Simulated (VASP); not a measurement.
Wanted: the native input for a VASP 6.6.1 run.

```yaml
Task: single point
Functional: LDA
Potentials_or_basis: VASP PAW LDA potentials, release 64 (Ca_sv, Pd)
Cutoff: 500 eV
k_mesh: 9 × 9 × 9
Occupations: fermi-dirac, width 0.1 eV
Spin: collinear spin
Starting_moments: "[0.0, 0.75] μB"
Fixed_moment: 0.75 μB
Dipole_correction: no
Further_INCAR_settings: ALGO = Normal; EDIFF = 1e-06; NBANDS = 21
```

The structure of CaPd lies in POSCAR:

```
CaPd
1.0
    3.5056854800      0.0000000000      0.0000000000
    0.0000000000      3.5056854800      0.0000000000
    0.0000000000      0.0000000000      3.5056854800
Ca Pd
1 1
Direct
    0.0000000000      0.0000000000      0.0000000000
    0.5000000000      0.5000000000      0.5000000000
```

The input as run:

INCAR

```
PREC = Accurate ; ENCUT = 500
EDIFF = 1E-6 ; ISMEAR = -1
SIGMA = 0.1 ; LREAL = F
LASPH = T ; NELM = 200
ALGO = Normal ; ISIF = 2
LWAVE = F ; LCHARG = T
ISPIN = 2 ; MAGMOM = 0 0.75
LORBIT = 11 ; NUPDOWN = 0.75
LMAXMIX = 4 ; GGA = CA
LELF = T ; LVHAR = T
NBANDS = 21 ; GGA_COMPAT = F
```

KPOINTS

```
Automatic mesh
0
Gamma
  9 9 9
```

Potentials or basis: VASP PAW LDA potentials, release 64 (Ca_sv, Pd).

Command:

```console
$ cat potpaw_LDA.64/Ca_sv/POTCAR potpaw_LDA.64/Pd/POTCAR > POTCAR
$ mpirun -np 1 vasp_std > vasp.out
```

It gave:

```json
{
  "Pressure": "-4.3 GPa",
  "Net moment": "0.75 μB per cell",
  "Site moments": "Ca +0.11; Pd +0.33 μB",
  "Valence electrons inside the program's atomic spheres": "Ca 8.19; Pd 9.34"
}
```

Caveat: the cell stands under tension; the total moment is fixed, so each spin has its own Fermi level and the state may be an excited one.

Run time: 49 s on 1 thread of Intel(R) Xeon(R) Processor (Emerald Rapids), with other jobs on the host, peak memory 0.18 GiB.
